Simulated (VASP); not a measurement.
# BN (P1) in VASP: notebook

BN is run at these levels: PBE; tasks: vibrations by perturbation theory, dielectric tensor.

All numbers are computed with VASP 6.6.1; they aren't measurements. Logs are shortened: lines on timing, memory, paths and dates and some standing lists are left out, and cuts for length are marked.

## (1) The cell of the first run

The typed cell holds 2 atoms: a = 2.508 Å, b = 2.508 Å, c = 3.274 Å, α = 101.11°, β = 101.11°, γ = 119.81°.

## (2) Vibrations by perturbation theory, PBE

INCAR reads:

```
PREC = Accurate
ENCUT = 520
EDIFF = 1E-8
ISMEAR = 0
SIGMA = 0.01
LREAL = False
LASPH = True
NELM = 60
ALGO = Normal
ISIF = 2
LWAVE = False
LCHARG = True
GGA = PE
NBANDS = 11
IBRION = 8
NSW = 1
LEPSILON = True
```

KPOINTS reads:

```
regular mesh
0
Gamma
  12 12 8
```

POSCAR reads:

```
BN
1.0
    2.5080409239      0.0000000000      0.0000000000
   -1.2467107647      2.1762310413      0.0000000000
   -0.6306650796     -1.0881155206      3.0225400000
N B
1 1
Direct
    0.6685060000      0.3323850000      0.9849990000
    0.9796430000      0.9834990000      0.0018060000
```

Potentials or basis: VASP PAW PBE potentials, release 64 (N, B).

Started as:

```bash
$ cat potpaw_PBE.64/N/POTCAR potpaw_PBE.64/B/POTCAR > POTCAR
$ mpirun -np 1 vasp_std > vasp.out
```

OUTCAR:

```text
PREC = Accurate
   ENCUT = 520
   EDIFF = 1E-8
   ISMEAR = 0
   LREAL = False
   LASPH = True
   NELM = 60
   ISIF = 2
   GGA = PE
   IBRION = 8
   NSW = 1
   LEPSILON = True

 ion  position               nearest neighbor table
   1  0.669  0.332  0.985-   2 1.40   2 1.43   2 1.52
   2  0.980  0.983  0.002-   1 1.40   1 1.43   1 1.52

  LATTYP: Found a face centered orthorhombic cell.
 ALAT       =     2.5153400000
 B/A-ratio  =     1.7253460765
 C/A-ratio  =     2.4032854405

  Lattice vectors:

 A1 = (  -1.8773758443,   1.0881155207,   3.0225400000)
 A2 = (   0.6306650796,   1.0881155207,   3.0225400000)
 A3 = (  -1.2467107647,   2.1762310413,   0.0000000000)

Analysis of symmetry for initial positions (statically):
=====================================================================
 Subroutine PRICEL returns:
 Original cell was already a primitive cell.

 Routine SETGRP: Setting up the symmetry group for a
 face centered orthorhombic supercell.

 Subroutine GETGRP returns: Found  1 space group operations
 (whereof  1 operations were pure point group operations)
 out of a pool of  8 trial point group operations.

The static configuration has the point symmetry C_1 .

Analysis of symmetry for dynamics (positions and initial velocities):
=====================================================================
 Subroutine PRICEL returns:
 Original cell was already a primitive cell.

 Routine SETGRP: Setting up the symmetry group for a
 face centered orthorhombic supercell.

 Subroutine GETGRP returns: Found  1 space group operations
 (whereof  1 operations were pure point group operations)
 out of a pool of  8 trial point group operations.

The dynamic configuration has the point symmetry C_1 .

 Subroutine INISYM returns: Found  1 space group operations
 (whereof  1 operations are pure point group operations),
 and found     1 'primitive' translations
[... 603 lines left out ...]
    -0.38923 -0.00884  1.08198
     0.61966 -0.49517  2.41509
     1.06622  2.38102 -1.65203

 MACROSCOPIC STATIC DIELECTRIC TENSOR (including local field effects in DFT)
 ------------------------------------------------------
           4.945510    -0.240824     0.036482
          -0.241922     5.447105    -0.020101
           0.034876    -0.019675     3.075640
 ------------------------------------------------------

 PIEZOELECTRIC TENSOR (including local field effects)  for field in x, y, z        (e  Angst)
          XX          YY          ZZ          XY          YZ          ZX
  --------------------------------------------------------------------------------
  x     0.02217    -0.05236    -0.05693    -1.21280    -0.00547     0.08662
  y    -1.35318     1.24456     0.02768     0.05281     0.11502    -0.00700
  z     0.02850     0.04061    -0.10680    -0.00011     0.07305    -0.13058

 PIEZOELECTRIC TENSOR (including local field effects)  for field in x, y, z        (C/m^2)
          XX          YY          ZZ          XY          YZ          ZX
  --------------------------------------------------------------------------------
  x     0.02153    -0.05086    -0.05529    -1.17784    -0.00531     0.08412
  y    -1.31418     1.20869     0.02688     0.05129     0.11170    -0.00680
  z     0.02768     0.03944    -0.10372    -0.00010     0.07095    -0.12681

 BORN EFFECTIVE CHARGES (including local field effects) (in |e|, cummulative output)
 ---------------------------------------------------------------------------------
 ion    1
    1    -2.54524     0.15833    -0.01397
    2     0.16180    -2.94618     0.00108
    3    -0.01506     0.00892    -0.87309
 ion    2
    1     2.54524    -0.15833     0.01397
    2    -0.16180     2.94618    -0.00108
    3     0.01506    -0.00892     0.87309

 INTERNAL STRAIN TENSOR FOR ION    2 for displacements in x,y,z  (eV/Angst):
          X           Y           Z          XY          YZ          ZX
  --------------------------------------------------------------------------------
  x    -6.39101    -3.75153    -0.22511    10.61793     0.30529    -1.67702
  y     7.31653   -20.24416     0.14258    -0.78703    -2.36229     0.27954
  z    -0.38923    -0.49517    -1.65203     0.61966     2.38102     1.08198

 SECOND DERIVATIVES (NOT SYMMETRIZED)
 ------------------------------------
               1X          1Y          1Z          2X          2Y          2Z
  1X   -34.026187    5.945252   -0.297105   34.026187   -5.945252    0.297105
  1Y     5.956137  -46.957690   -0.496835   -5.956137   46.957690    0.496835
  1Z    -0.292456   -0.495756  -11.648885    0.292456    0.495756   11.648885
  2X    34.020861   -5.949094    0.297465  -34.020861    5.949094   -0.297465
  2Y    -5.953879   46.957488    0.495205    5.953879  -46.957488   -0.495205
  2Z     0.294836    0.494522   11.649496   -0.294836   -0.494522  -11.649496

 Eigenvectors and eigenvalues of the dynamical matrix
 ----------------------------------------------------

   1 f  =   44.433959 THz   279.186796 2PiTHz 1482.157318 cm-1   183.764004 meV
             X         Y         Z           dx          dy          dz
      0.641048 -0.348446  2.977199     0.239720   -0.614991   -0.006222
      1.229707  2.138356  0.005459    -0.272817    0.699859    0.007065
[... 21 lines left out ...]
   6 f/i=    0.001968 THz     0.012364 2PiTHz    0.065639 cm-1     0.008138 meV
             X         Y         Z           dx          dy          dz
      0.641048 -0.348446  2.977199     0.688070   -0.263152   -0.146813
      1.229707  2.138356  0.005459     0.604690   -0.231208   -0.129033

--------------------------------------------------------------------------------------------------------

 MACROSCOPIC STATIC DIELECTRIC TENSOR IONIC CONTRIBUTION
 ------------------------------------------------------
           2.108279     0.067561     0.002419
           0.067561     2.043408    -0.033509
           0.002419    -0.033509     0.718314
 ------------------------------------------------------

 ELASTIC MODULI CONTR FROM IONIC RELAXATION (kBar)
 Direction    XX          YY          ZZ          XY          YZ          ZX
 --------------------------------------------------------------------------------
 XX        -201.4659    211.0184    -10.3121    183.9910     43.4259    -27.2434
 YY         211.0184   -975.1159     -1.2738    149.7475    -93.9985    -14.8034
 ZZ         -10.3121     -1.2738    -23.1497     11.5615     34.0790     14.7071
 XY         183.9910    149.7475     11.5615   -324.0548    -12.7679     47.0632
 YZ          43.4259    -93.9985     34.0790    -12.7679    -59.9619    -21.3529
 ZX         -27.2434    -14.8034     14.7071     47.0632    -21.3529    -18.7520
 --------------------------------------------------------------------------------

 PIEZOELECTRIC TENSOR IONIC CONTR  for field in x, y, z        (C/m^2)
          XX          YY          ZZ          XY          YZ          ZX
  --------------------------------------------------------------------------------
  x    -0.42517    -0.40054    -0.01382     0.77564     0.00596    -0.12220
  y     0.41975    -1.27880     0.01261    -0.00157    -0.15110     0.00512
  z    -0.02885    -0.01884    -0.12101     0.03094     0.17583     0.08220
```

stdout:

```text
POSCAR found type information on POSCAR N B
 POSCAR found :  2 types and       2 ions
 scaLAPACK will be used
 LDA part: xc-table for (Slater+PW92), standard interpolation
 -----------------------------------------------------------------------------
|                                                                             |
[... 107 lines left out ...]
|           W    W    AA    RRRRR   N    N  II  N    N   GGGG   !!!           |
|           W    W   A  A   R    R  NN   N  II  NN   N  G    G  !!!           |
|           W    W  A    A  R    R  N N  N  II  N N  N  G       !!!           |
|           W WW W  AAAAAA  RRRRR   N  N N  II  N  N N  G  GGG   !            |
|           WW  WW  A    A  R   R   N   NN  II  N   NN  G    G                |
|           W    W  A    A  R    R  N    N  II  N    N   GGGG   !!!           |
|                                                                             |
|
```

Wall time 12 min (1 thread of AMD EPYC 9R45 (Zen 5), shared host); peak memory 0.37 GiB.

What came out:

```yaml
Electronic_dielectric_tensor_diagonal: 4.95, 5.45, 3.08
Born_charges_mean_of_the_diagonal: N -2.12; B +2.12 e
Highest_phonon_frequency_at_Γ_LO-TO_splitting_left_out: 1482 cm⁻¹
```

Phonon frequencies in cm⁻¹ (negative: imaginary):
```
              q point          frequencies
(0.000, 0.000, 0.000)  0 0 0 720 1189 1482
```

Electronic dielectric tensor:
```
 4.95 -0.24  0.04
-0.24  5.45 -0.02
 0.03 -0.02  3.08
```

Born effective charge tensors (e):
atom 1, N
```
-2.55  0.16 -0.01
 0.16 -2.95  0.00
-0.02  0.01 -0.87
```
atom 2, B
```
 2.55 -0.16  0.01
-0.16  2.95  0.00
 0.02 -0.01  0.87
```

Caveat: the cell stands under pressure or tension, which shifts response properties.

## (3) Dielectric tensor, PBE

INCAR reads:

```
SYSTEM = BN
  PREC = Accurate
  ENCUT = 520
  EDIFF = 1E-8
  ISMEAR = 0
  SIGMA = 0.01
  LREAL = .FALSE.
  LASPH = .TRUE.
  NELM = 100
  ALGO = Normal
  ISIF = 2
  LWAVE = .FALSE.
  LCHARG = .FALSE.
  GGA = PE
  LEPSILON = .TRUE.
```

KPOINTS reads:

```
regular mesh
0
G
  12 12 8
  0 0 0
```

POSCAR is that of step 2.

Potentials or basis: VASP PAW PBE potentials, release 64 (N, B).

Started as:

```bash
$ cat potpaw_PBE.64/N/POTCAR potpaw_PBE.64/B/POTCAR > POTCAR
$ mpirun -np 1 vasp_std > vasp.out
```

OUTCAR:

```text
SYSTEM = BN
   PREC = Accurate
   ENCUT = 520
   EDIFF = 1E-8
   ISMEAR = 0
   LREAL = .FALSE.
   LASPH = .TRUE.
   NELM = 100
   ISIF = 2
   GGA = PE
   LEPSILON = .TRUE.

 ion  position               nearest neighbor table
   1  0.669  0.332  0.985-   2 1.40   2 1.43   2 1.52
   2  0.980  0.983  0.002-   1 1.40   1 1.43   1 1.52

  LATTYP: Found a face centered orthorhombic cell.
 ALAT       =     2.5153400000
 B/A-ratio  =     1.7253460765
 C/A-ratio  =     2.4032854405

  Lattice vectors:

 A1 = (  -1.8773758443,   1.0881155207,   3.0225400000)
 A2 = (   0.6306650796,   1.0881155207,   3.0225400000)
 A3 = (  -1.2467107647,   2.1762310413,   0.0000000000)

Analysis of symmetry for initial positions (statically):
=====================================================================
 Subroutine PRICEL returns:
 Original cell was already a primitive cell.

 Routine SETGRP: Setting up the symmetry group for a
 face centered orthorhombic supercell.

 Subroutine GETGRP returns: Found  1 space group operations
 (whereof  1 operations were pure point group operations)
 out of a pool of  8 trial point group operations.

The static configuration has the point symmetry C_1 .

Analysis of symmetry for dynamics (positions and initial velocities):
=====================================================================
 Subroutine PRICEL returns:
 Original cell was already a primitive cell.

 Routine SETGRP: Setting up the symmetry group for a
 face centered orthorhombic supercell.

 Subroutine GETGRP returns: Found  1 space group operations
 (whereof  1 operations were pure point group operations)
 out of a pool of  8 trial point group operations.

The dynamic configuration has the point symmetry C_1 .

[... 464 lines left out ...]

 HEAD OF MICROSCOPIC STATIC DIELECTRIC TENSOR (INDEPENDENT PARTICLE, excluding Hartree and local field effects)
 ------------------------------------------------------
           5.039008    -0.258350     0.033761
          -0.259501     5.567927    -0.021067
           0.032112    -0.020600     3.355143
 ------------------------------------------------------

 Free energy of the ion-electron system (eV)
  ---------------------------------------------------
  ---------------------------------------------------
  free energy    TOTEN  =        -0.19219206 eV

  energy without entropy =       -0.19219206

------------------------ aborting loop because EDIFF is reached ----------------------------------------

--------------------------------------- Ionic step        2  -------------------------------------------

------------------------ aborting loop because EDIFF is reached ----------------------------------------

--------------------------------------- Ionic step        3  -------------------------------------------

 Free energy of the ion-electron system (eV)
  ---------------------------------------------------
  ---------------------------------------------------
  free energy    TOTEN  =        -0.10424799 eV

  energy without entropy =       -0.10424799

------------------------ aborting loop because EDIFF is reached ----------------------------------------

 PIEZOELECTRIC TENSOR FIELD DIRECTION 3  (e Angst)
 -----------------------------------------------------------------------------
     0.02850 -0.00011 -0.13058           (  0.00465  0.00002 -0.00015)
    -0.00011  0.04061  0.07305           (  0.00002  0.00471  0.00085)
    -0.13058  0.07305 -0.10680           ( -0.00015  0.00085  0.00459)

 PIEZOELECTRIC TENSOR FIELD DIRECTION 3  (C/m^2)
 -----------------------------------------------------------------------------
     0.02768 -0.00010 -0.12681
    -0.00010  0.03944  0.07095
    -0.12681  0.07095 -0.10372

 MACROSCOPIC STATIC DIELECTRIC TENSOR (including local field effects in DFT)
 ------------------------------------------------------
           4.945514    -0.240825     0.036482
          -0.241923     5.447112    -0.020101
           0.034876    -0.019675     3.075640
 ------------------------------------------------------

 PIEZOELECTRIC TENSOR (including local field effects)  for field in x, y, z        (e  Angst)
          XX          YY          ZZ          XY          YZ          ZX
  --------------------------------------------------------------------------------
  x     0.02216    -0.05237    -0.05693    -1.21280    -0.00547     0.08662
  y    -1.35318     1.24456     0.02767     0.05281     0.11502    -0.00700
  z     0.02850     0.04061    -0.10680    -0.00011     0.07305    -0.13058

 PIEZOELECTRIC TENSOR (including local field effects)  for field in x, y, z        (C/m^2)
          XX          YY          ZZ          XY          YZ          ZX
  --------------------------------------------------------------------------------
  x     0.02153    -0.05086    -0.05529    -1.17784    -0.00531     0.08412
  y    -1.31418     1.20869     0.02688     0.05129     0.11170    -0.00679
  z     0.02768     0.03944    -0.10372    -0.00010     0.07095    -0.12681

 BORN EFFECTIVE CHARGES (including local field effects) (in |e|, cummulative output)
 ---------------------------------------------------------------------------------
 ion    1
    1    -2.54522     0.15832    -0.01397
    2     0.16180    -2.94617     0.00108
    3    -0.01506     0.00892    -0.87308
 ion    2
    1     2.54522    -0.15832     0.01397
    2    -0.16180     2.94617    -0.00108
    3     0.01506    -0.00892     0.87308
```

stdout:

```text
POSCAR found type information on POSCAR N B
 POSCAR found :  2 types and       2 ions
 scaLAPACK will be used
 LDA part: xc-table for (Slater+PW92), standard interpolation
 -----------------------------------------------------------------------------
|                                                                             |
[... 107 lines left out ...]
|           W    W    AA    RRRRR   N    N  II  N    N   GGGG   !!!           |
|           W    W   A  A   R    R  NN   N  II  NN   N  G    G  !!!           |
|           W    W  A    A  R    R  N N  N  II  N N  N  G       !!!           |
|           W WW W  AAAAAA  RRRRR   N  N N  II  N  N N  G  GGG   !            |
|           WW  WW  A    A  R   R   N   NN  II  N   NN  G    G                |
|           W    W  A    A  R    R  N    N  II  N    N   GGGG   !!!           |
|                                                                             |
|
```

Wall time 3.7 min (1 thread of AMD EPYC 9R45 (Zen 5), shared host); peak memory 0.31 GiB.

What came out:

```
Band gap on the k mesh                  : 2.79 eV (least direct gap 4.51 eV)
Electronic dielectric tensor (diagonal) : 4.95, 5.45, 3.08
Born charges (mean of the diagonal)     : N -2.12; B +2.12 e
```

Levels at points of the mesh, in eV from the valence-band top:
| k point | band 2 | band 3 | band 4 | band 5 | band 6 | band 7 |
| --- | --- | --- | --- | --- | --- | --- |
| (0.00, 0.00, 0.00) | -3.84 | -2.52 | -0.90 | 5.44 | 10.14 | 12.24 |
| (0.50, 0.00, 0.00) | -9.13 | -4.91 | -1.65 | 4.85 | 9.39 | 13.61 |
| (0.00, 0.50, 0.00) | -9.39 | -4.16 | -1.12 | 3.73 | 9.53 | 13.90 |
| (0.50, 0.50, 0.00) | -9.57 | -4.31 | -0.20 | 6.15 | 8.97 | 12.43 |
| (0.00, 0.00, 0.50) | -7.08 | -2.54 | -0.94 | 9.84 | 10.67 | 12.22 |
| (0.50, 0.00, 0.50) | -9.14 | -4.90 | -1.54 | 4.53 | 9.44 | 13.85 |
| (0.00, 0.50, 0.50) | -9.39 | -4.16 | -1.22 | 3.95 | 9.46 | 13.78 |
| (0.50, 0.50, 0.50) | -9.04 | -4.46 | -2.26 | 2.79 | 9.07 | 15.44 |

Electronic dielectric tensor:
```
 4.95 -0.24  0.04
-0.24  5.45 -0.02
 0.03 -0.02  3.08
```

Born effective charge tensors (e):
atom 1, N
```
-2.55  0.16 -0.01
 0.16 -2.95  0.00
-0.02  0.01 -0.87
```
atom 2, B
```
 2.55 -0.16  0.01
-0.16  2.95  0.00
 0.02 -0.01  0.87
```

A k mesh can miss the band edges.
